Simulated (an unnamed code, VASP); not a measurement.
**TiC: VASP beside the unnamed code**

POSCAR

```
TiC
1.0
    0.0000000000      2.1657188437      2.1657188437
    2.1657188437      0.0000000000      2.1657188437
    2.1657188437      2.1657188437      0.0000000000
Ti C
1 1
Direct
    0.0000000000      0.0000000000      0.0000000000
    0.5000000000      0.5000000000      0.5000000000
```

INCAR.step1

```
SYSTEM = TiC
PREC = Accurate
ENCUT = 1430
ISMEAR = -1
SIGMA = 0.05
LREAL = .False.
LASPH = .True.
NELM = 120
NBANDS = 15
GGA = PE
ALGO = Normal
EDIFF = 1E-5
LWAVE = .True.
LCHARG = .False.
GGA_COMPAT = .False.
```

Contents of INCAR.step2:

```
SYSTEM = TiC
PREC = Accurate
ENCUT = 1430
EDIFF = 1E-6
ISMEAR = -1
SIGMA = 0.05
LREAL = .False.
LASPH = .True.
NELM = 120
ALGO = Normal
ISIF = 2
LWAVE = .False.
LCHARG = .False.
METAGGA = R2SCAN
LMIXTAU = .True.
NBANDS = 15
ISTART = 1
GGA_COMPAT = .False.
```

Contents of KPOINTS:

```
regular mesh
0
Gamma
  6 6 6
  0 0 0
```

File input.yaml:

```yaml
crystal:
  lattice:
    - [0.0, 2.1657188437, 2.1657188437]
    - [2.1657188437, 0.0, 2.1657188437]
    - [2.1657188437, 2.1657188437, 0.0]
  atoms:
    - { symbol: Ti, position: [0.0, 0.0, 0.0] }
    - { symbol: C, position: [0.5, 0.5, 0.5] }
hamiltonian:
  xc: r2scan
  pseudopotentials: { kind: paw }
kpoints:
  mp_grid: { grid: [6, 6, 6] }
  band_path:
    path:
      - [[0.0, 0.0, 0.0], [0.5, 0.0, 0.5], [0.5, 0.25, 0.75], [0.375, 0.375, 0.75], [0.0, 0.0, 0.0], [0.5, 0.5, 0.5], [0.625, 0.25, 0.625], [0.5, 0.25, 0.75], [0.5, 0.5, 0.5], [0.375, 0.375, 0.75]]
      - [[0.625, 0.25, 0.625], [0.5, 0.0, 0.5]]
    npoints: 14
scf:
  occupations: { method: fermi_dirac, width: 0.05 }
  n_extra_bands: 6
output:
  forces: true
  stress: true
  eigenvalues: true
  fatbands: false
  write_density: true
  write_potential: true
  elf: true
  volumetric_format: npy
```

Alike in both runs: functional r2SCAN; k mesh 6 × 6 × 6; occupations fermi-dirac, width 0.05 eV; no spin polarisation.

```csv
,VASP,unnamed code
version,VASP 6.6.1,unnamed code
potentials or method,"VASP PAW PBE potentials, release 64 (Ti_sv, C_h)",unnamed-code PAW
plane-wave cutoff (eV),1430,500
valence electrons in the cell,16,16
task,single point,band structure
```

The unnamed code gave:

* gap on the k mesh at the Fermi level (eV): none
* pressure (GPa): -0.5

Problem. Which values does VASP return?

Solution. gap on the k mesh at the Fermi level (eV): none; pressure (GPa): 0.4.

VASP's potentials were made for PBE, not for r2SCAN. A gap of «none» marks a metal or a gap that the smearing closes.

The k mesh is coarse, so the values compare programs but aren't converged.

Run times:

|  | VASP | unnamed code |
| --- | --- | --- |
| wall time | not given | 2.3 s |
| run on | 1 core | 2 threads |
| processor | Intel Xeon Platinum 8175M (Skylake/Cascade Lake) | Intel Xeon Platinum 8259CL (Skylake/Cascade Lake) |
| launch command | `mpirun -np 1 vasp_std > vasp.out` | `dft run input.yaml --threads 2 --pin off --max-ram 5632MiB --backend cpu --events-out ev --progress --plain --runs-dir out` |

Each time is that of a single run on a host shared with other jobs, which can slow it. A run may also have computed things that aren't shown. The unnamed code was a development build. These times show the scale of the cost.
